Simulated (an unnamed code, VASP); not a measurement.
**Ti: VASP beside the unnamed code**

INCAR

```
SYSTEM = Ti
ALGO = Fast
EDIFF = 1E-6
ENCUT = 520
GGA = CA
ISIF = 2
ISMEAR = 0
LASPH = .True.
LCHARG = .True.
LELF = .True.
LREAL = .False.
LVHAR = .True.
LWAVE = .False.
NBANDS = 12
NELM = 100
PREC = Accurate
SIGMA = 0.15
```

KPOINTS

```
k-points
0
Gamma
  22 22 22
  0 0 0
```

POSCAR

```
Ti
1.0
    0.0000000000      2.3028088006      1.6909525023
    2.3028088006      0.0000000000      1.6909525023
    2.3028088006      2.3028088006      0.0000000000
Ti
1
Direct
    0.0000000000      0.0000000000      0.0000000000
```

Input for the unnamed code:

```yaml
crystal:
  lattice:
    - [0.0, 2.3028088006, 1.6909525023]
    - [2.3028088006, 0.0, 1.6909525023]
    - [2.3028088006, 2.3028088006, 0.0]
  atoms:
    - { symbol: Ti, position: [0.0, 0.0, 0.0] }
basis:
  ecutwfc: 520.0
kpoints:
  mp_grid: { grid: [22, 22, 22] }
hamiltonian:
  xc: lda
  pseudopotentials: { kind: paw, paw: { folder: soft_1 } }
scf:
  occupations: { method: gaussian, width: 0.15 }
output:
  forces: true
  stress: true
  eigenvalues: true
```

Alike in both runs: task single point; functional LDA; k mesh 22 × 22 × 22; occupations gaussian, width 0.15 eV; no spin polarisation.

|  | VASP | unnamed code |
| --- | --- | --- |
| version | VASP 6.6.1 | unnamed code |
| potentials or method | VASP PAW LDA potentials, release 64 (Ti_sv) | scalar-relativistic, plane waves, PAW |
| plane-wave cutoff (eV) | 520 | 520 |
| valence electrons in the cell | 12 | 12 |

The unnamed code gave:

- gap on the k mesh at the Fermi level (eV): none
- pressure (GPa): -11.9
- traceless stress, the component that is largest in VASP (GPa): 0.48

Q: What did VASP give for the same quantities?

A: gap on the k mesh at the Fermi level (eV): none; pressure (GPa): -13.0; traceless stress, the component that is largest in VASP (GPa): 0.47.

The unnamed code warns that its potentials were made for another functional, while VASP's fit it. LDA's correlation is that of Perdew and Zunger in VASP and of Perdew and Wang (1992) in the unnamed code. A gap of «none» marks a metal or a gap that the smearing closes.

Run times:

- unnamed code: 3.9 s of wall time on 1 thread of an AMD EPYC 9R45 (Zen 5), started by `dft run input.yaml --threads 1 --pin off --max-ram 2048MiB --backend cpu --events-out ev --progress --plain --runs-dir out`.

Each run was timed once on a shared host, so it is rough. A run may also have computed things that aren't shown. The unnamed code was a development build. These times show the scale of the cost.
